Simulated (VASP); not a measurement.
Runs of VASP 6.6.1 on ZrB. The structure is that of space group P-6m2 (No. 187), or close to it. The cells are those of the table. The cell was generated, and may not be a known phase.

```csv
task,spin,cell,k mesh,gap on the mesh (eV),pressure (GPa),relaxed volume (Å³/atom)
relaxation of cell and atoms,off,"relaxed from a = 3.290, b = 3.290, c = 3.257 Å, angles 90.0, 90.0, 120.0°, 2 atoms",18 × 18 × 18,none,0.0,15.31
single point,off,"a = 3.289, b = 3.289, c = 3.266 Å, angles 90.0, 90.0, 120.0°, 2 atoms",18 × 18 × 18,none,0.1,-
single point,collinear,"a = 3.290, b = 3.290, c = 3.257 Å, angles 90.0, 90.0, 120.0°, 2 atoms",6 × 6 × 6,none,(a),-
relaxation of cell and atoms,off,"relaxed from a = 2.865, b = 2.865, c = 2.805 Å, angles 90.0, 90.0, 120.0°, 2 atoms",6 × 6 × 6,none,0.1,15.25
```

Alike in all rows: level PBE; potentials or basis VASP PAW PBE potentials, release 64 (Zr_sv, B); cutoff (eV) 500; smearing gaussian 0.1 eV.

**Question.** Fill in the values left out.

**Answer.** (a) 0.3.

Caveats: some runs use coarse meshes; an odd number of electrons without spin polarisation forces a metal (at least some runs); a magnetic or distorted state may lie lower (at least some runs); the volume moved by over 15 % at a fixed basis, so the end points are rough (at least some runs).

A k mesh can miss the band edges, and the runs leave out spin-orbit coupling on Zr.

A gap of «none» marks levels without a gap at the run's occupations.

Wall time of the runs with 2 atoms in the input: PBE single point (2 runs), 16 to 34 s each; PBE cell relaxation (2 runs), 16 to 69 s each. They ran on one MPI rank of Intel Xeon 8481C. Launch command: `mpirun -np 1 vasp_std > vasp.out`. This isn't a like-for-like benchmark. The hosts were shared with other jobs.
